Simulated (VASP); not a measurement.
# ReS (F-43m) in VASP: a series of runs

Runs on ReS. Level: PBE. Tasks: single point.

Program: VASP 6.6.1. These are calculated values, not measurements. Logs are shortened: lines on timing, memory, paths and dates and some standing lists are left out, and cuts for length are marked.

## 1. The cell of the first run

It takes space group F-43m (No. 216, cubic). The conventional cell has a = 5.237 Å, b = 5.237 Å, c = 5.237 Å, α = 90.00°, β = 90.00°, γ = 90.00°. Within 3.0 Å of Re (site symmetry -43m) lie 4 S at 2.27 Å. S (site symmetry -43m) has 4 Re at 2.27 Å within 3.0 Å.

## 2. Single point, PBE

File INCAR:

```
SYSTEM = ReS
ALGO = Normal
EDIFF = 1E-6
ENCUT = 520
GGA = PE
ISIF = 2
ISMEAR = 0
LASPH = .True.
LCHARG = .False.
LREAL = .False.
LWAVE = .False.
NBANDS = 14
NELM = 80
PREC = Accurate
SIGMA = 0.05
```

File KPOINTS:

```
k-points
0
Gamma
  12 12 12
  0 0 0
```

File POSCAR:

```
ReS
1.0
    0.0000000000      2.6183291373      2.6183291373
    2.6183291373      0.0000000000      2.6183291373
    2.6183291373      2.6183291373      0.0000000000
Re S
1 1
Direct
    0.0000000000      0.0000000000      0.0000000000
    0.2500000000      0.2500000000      0.2500000000
```

Potentials or basis: VASP PAW PBE potentials, release 64 (Re, S).

Run with:

```console
> cat potpaw_PBE.64/Re/POTCAR potpaw_PBE.64/S/POTCAR > POTCAR
> mpirun -np 1 vasp_std > vasp.out
```

OUTCAR:

```text
SYSTEM = ReS
   EDIFF = 1E-6
   ENCUT = 520
   GGA = PE
   ISIF = 2
   ISMEAR = 0
   LASPH = .True.
   LREAL = .False.
   NELM = 80
   PREC = Accurate

 ion  position               nearest neighbor table
   1  0.000  0.000  0.000-   2 2.27   2 2.27   2 2.27   2 2.27
   2  0.250  0.250  0.250-   1 2.27   1 2.27   1 2.27   1 2.27

  LATTYP: Found a face centered cubic cell.
 ALAT       =     5.2366582746

  Lattice vectors:

 A1 = (   0.0000000000,   2.6183291373,   2.6183291373)
 A2 = (   2.6183291373,   0.0000000000,   2.6183291373)
 A3 = (   2.6183291373,   2.6183291373,   0.0000000000)

Analysis of symmetry for initial positions (statically):
=====================================================================
 Subroutine PRICEL returns:
 Original cell was already a primitive cell.

 Routine SETGRP: Setting up the symmetry group for a
 face centered cubic supercell.

 Subroutine GETGRP returns: Found 24 space group operations
 (whereof 24 operations were pure point group operations)
 out of a pool of 48 trial point group operations.

The static configuration has the point symmetry T_d .

Analysis of symmetry for dynamics (positions and initial velocities):
=====================================================================
 Subroutine PRICEL returns:
 Original cell was already a primitive cell.

 Routine SETGRP: Setting up the symmetry group for a
 face centered cubic supercell.

 Subroutine GETGRP returns: Found 24 space group operations
 (whereof 24 operations were pure point group operations)
 out of a pool of 48 trial point group operations.

The dynamic configuration has the point symmetry T_d .

 Subroutine INISYM returns: Found 24 space group operations
 (whereof 24 operations are pure point group operations),
 and found     1 'primitive' translations

----------------------------------------------------------------------------------------

                                     Primitive cell

  volume of cell :      35.9007

  direct lattice vectors                    reciprocal lattice vectors
     0.000000000  2.618329137  2.618329137    -0.190961477  0.190961477  0.190961477
     2.618329137  0.000000000  2.618329137     0.190961477 -0.190961477  0.190961477
     2.618329137  2.618329137  0.000000000     0.190961477  0.190961477 -0.190961477

  length of vectors
     3.702876577  3.702876577  3.702876577     0.330754981  0.330754981  0.330754981

  position of ions in fractional coordinates (direct lattice)
     0.000000000  0.000000000  0.000000000
     0.250000000  0.250000000  0.250000000

  ion indices of the primitive-cell ions
   primitive index   ion index
                 1           1
[... 87 lines left out ...]
   EFERMI =   0.00;   METHOD = LEGACY
   ISMEAR =     0;   SIGMA  =   0.05  broadening in eV -4-tet -1-fermi 0-gaus
   EFERMI_NEDOS =   21; number of points for ismear=-14 and -15
   IALGO  =     38    algorithm
   IMIX   =      4    mixing-type and parameters
     AMIX     =   0.40;   BMIX     =  1.00
     AMIX_MAG =   1.60;   BMIX_MAG =  1.00
  volume/ion in A,a.u.               =      17.95       121.13
  Fermi-wavevector in a.u.,A,eV,Ry     =   1.166868  2.205061 18.525432  1.361581
  Thomas-Fermi vector in A             =   2.303376
   LORBIT       =      0    0 simple, 1 ext, 2 COOP (PROOUT), +10 PAW based schemes
   GGA     = PE    functional components
   LHFCALC =     F    Hartree Fock is set to
   AEXX    =    0.0000 exact exchange contribution
   IVDW    =     0    specifies the selected vdW correction
   LEPSILON=     F    determine dielectric tensor
   LRPA    =     F    only Hartree local field effects (RPA)
 non-spin polarized calculation
 Gauss-broadening in eV      SIGMA  =   0.05
  energy-cutoff  :      520.00
  volume of cell :       35.90
 maximum number of plane-waves:       982
   NGX = 13   NGY = 13   NGZ = 13

 number of electron      13.0000001 magnetization

 Free energy of the ion-electron system (eV)
  ---------------------------------------------------
  ext. energy  EPLUGINS =         0.00000000
  ---------------------------------------------------
  free energy    TOTEN  =       -15.82503007 eV

  energy without entropy =      -15.82132256  energy(sigma->0) =      -15.82317632

 E-fermi :   6.3436     XC(G=0): -11.1781

 val. band max:        6.3397414518   @ k =   0.5000   0.3333   0.0833
 cond. band min:       6.3451065984   @ k =  -0.4167   0.5000   0.0833
 fundamental gap:      0.0053651466
 Fermi energy:         6.3436253714

 k-point     1 :       0.0000    0.0000    0.0000
  band No.  band energies     occupation
      1      -9.4477      2.00000
      2       0.1194      2.00000
      3       0.1194      2.00000
      4       0.1194      2.00000
      5       5.2162      2.00000
      6       5.2162      2.00000
      7       7.6128      0.00000
      8      11.1525      0.00000
      9      11.1525      0.00000
     10      11.1525      0.00000
     11      14.5122      0.00000
     12      14.5122      0.00000
     13      14.5122      0.00000
     14      19.9938      0.00000
[... 377 lines left out ...]
      1      -8.3176      2.00000
      2      -0.3853      2.00000
      3       0.3781      2.00000
      4       0.8068      2.00000
      5       4.9291      2.00000
      6       5.4324      2.00000
      7       6.0896      2.00000
      8       8.5521      0.00000
      9       8.9697      0.00000
     10      11.3000      0.00000
     11      14.9358      0.00000
     12      16.0051      0.00000
     13      16.2676      0.00000
     14      19.1223      0.00000

 [... further k-points ...]

------------------------ aborting loop because EDIFF is reached ----------------------------------------

  FORCE on cell =-STRESS in cart. coord.  units (eV):
  Direction    XX          YY          ZZ          XY          YZ          ZX
  --------------------------------------------------------------------------------------
  -------------------------------------------------------------------------------------
  Total        0.2871832      0.2871832      0.2871832      0.0000000     -0.0000000     -0.0000000
  in kB       12.8164242     12.8164242     12.8164242      0.0000000     -0.0000000     -0.0000000
  external PRESSURE =      12.8164242 kB  Pullay stress =       0.0000000 kB

 VOLUME and BASIS-vectors are now :
 -----------------------------------------------------------------------------
  energy-cutoff  :      520.00
  volume of cell :       35.90
      direct lattice vectors                 reciprocal lattice vectors
     0.000000000  2.618329137  2.618329137    -0.190961477  0.190961477  0.190961477
     2.618329137  0.000000000  2.618329137     0.190961477 -0.190961477  0.190961477
     2.618329137  2.618329137  0.000000000     0.190961477  0.190961477 -0.190961477

 POSITION                                       TOTAL-FORCE (eV/Angst)
 -----------------------------------------------------------------------------------
      0.00000      0.00000      0.00000        -0.000000     -0.000000     -0.000000
      1.30916      1.30916      1.30916         0.000000      0.000000      0.000000
 -----------------------------------------------------------------------------------
    total drift:                                0.000000      0.000000      0.000000

  FREE ENERGIE OF THE ION-ELECTRON SYSTEM (eV)
  ---------------------------------------------------
  free  energy   TOTEN  =       -15.8250300728 eV

  energy  without entropy=      -15.8213225628  energy(sigma->0) =      -15.82317632
```

stdout:

```text
POSCAR found type information on POSCAR ReS
 POSCAR found :  2 types and       2 ions
 scaLAPACK will be used
 LDA part: xc-table for (Slater+PW92), standard interpolation
 POSCAR, INCAR and KPOINTS ok, starting setup
 FFT: planning ... GRIDC
 FFT: planning ... GRID_SOFT
 FFT: planning ... GRID
 WAVECAR not read
 entering main loop
```

Run time: 21 s. Hardware: 1 thread of AMD EPYC 9R45 (Zen 5), shared host; peak memory 0.15 GiB.

What came out:

* Free energy: -15.8250 eV
* Pressure: 1.3 GPa
* Band gap on the k mesh: zero (an odd number of electrons rules out a gap without spin polarisation)

Levels at points of the mesh, in eV from the Fermi level:
```tsv
k point	band 3	band 4	band 5	band 6	band 7	band 8	band 9	band 10
(0.00, 0.00, 0.00)	-6.22	-6.22	-1.13	-1.13	1.27	4.81	4.81	4.81
(0.50, 0.00, 0.00)	-5.74	-5.74	-0.60	-0.60	-0.55	2.35	2.35	3.89
(0.50, 0.50, 0.00)	-4.75	-4.75	-2.31	-0.76	0.20	0.63	0.63	7.76
```

Caveat: spin-orbit coupling is left out, which moves the levels of the heavy elements; an odd number of electrons without spin polarisation forces a metal; a magnetic or distorted state may lie lower.

## 3. Single point, PBE, collinear spin (16.96 Å³/atom)

This run uses another cell than the first one, of 16.96 Å³/atom.

File INCAR:

```
  ALGO = Normal
  EDIFF = 1E-6
  ENCUT = 520
  GGA = PE
  ISIF = 2
  ISMEAR = 0
  ISPIN = 2
  LASPH = T
  LCHARG = F
  LMAXMIX = 4
  LORBIT = 11
  LREAL = F
  LWAVE = F
  MAGMOM = 0.05 0
  NBANDS = 18
  NELM = 150
  PREC = Accurate
  SIGMA = 0.05
```

File KPOINTS:

```
k-points
0
Gamma
  12 12 12
```

File POSCAR:

```
ReS
1.0
    0.0000000000      2.5694184690      2.5694184690
    2.5694184690      0.0000000000      2.5694184690
    2.5694184690      2.5694184690      0.0000000000
Re S
1 1
Direct
    0.0000000000      0.0000000000      0.0000000000
    0.2500000000      0.2500000000      0.2500000000
```

Potentials or basis: VASP PAW PBE potentials, release 64 (Re, S).

Run with:

```console
> cat potpaw_PBE.64/Re/POTCAR potpaw_PBE.64/S/POTCAR > POTCAR
> mpirun -np 1 vasp_std > vasp.out
```

It took 54 s on 1 thread of AMD EPYC 9R45 (Zen 5), shared host; peak memory 0.19 GiB.

The run converged. Its results:

```
Free energy                                           : -15.7380 eV
Pressure                                              : 13.3 GPa
Net moment                                            : 0.01 μB per cell
Valence electrons inside the program's atomic spheres : Re 6.36; S 3.72
```

Levels at points of the mesh, in eV from the Fermi level:
Spin up:
```
           k point  band 2  band 3  band 4  band 5  band 6  band 7  band 8  band 9  band 10  band 11
(0.00, 0.00, 0.00)   -6.52   -6.52   -6.52   -1.26   -1.26    1.46    5.08    5.08     5.08     8.56
(0.50, 0.00, 0.00)   -7.16   -6.00   -6.00   -0.66   -0.66   -0.59    2.48    2.48     4.03     9.64
(0.50, 0.50, 0.00)   -7.98   -4.87   -4.87   -2.55   -0.78    0.21    0.65    0.65     8.36     8.80
```
Spin down:
| k point | band 3 | band 4 | band 5 | band 6 | band 7 | band 8 | band 9 | band 10 |
| --- | --- | --- | --- | --- | --- | --- | --- | --- |
| (0.00, 0.00, 0.00) | -6.52 | -6.52 | -1.25 | -1.25 | 1.46 | 5.09 | 5.09 | 5.09 |
| (0.50, 0.00, 0.00) | -5.99 | -5.99 | -0.66 | -0.66 | -0.59 | 2.48 | 2.48 | 4.03 |
| (0.50, 0.50, 0.00) | -4.87 | -4.87 | -2.55 | -0.78 | 0.22 | 0.65 | 0.65 | 8.36 |

Caveat: the cell stands under pressure; spin-orbit coupling is left out, which moves the levels of the heavy elements.
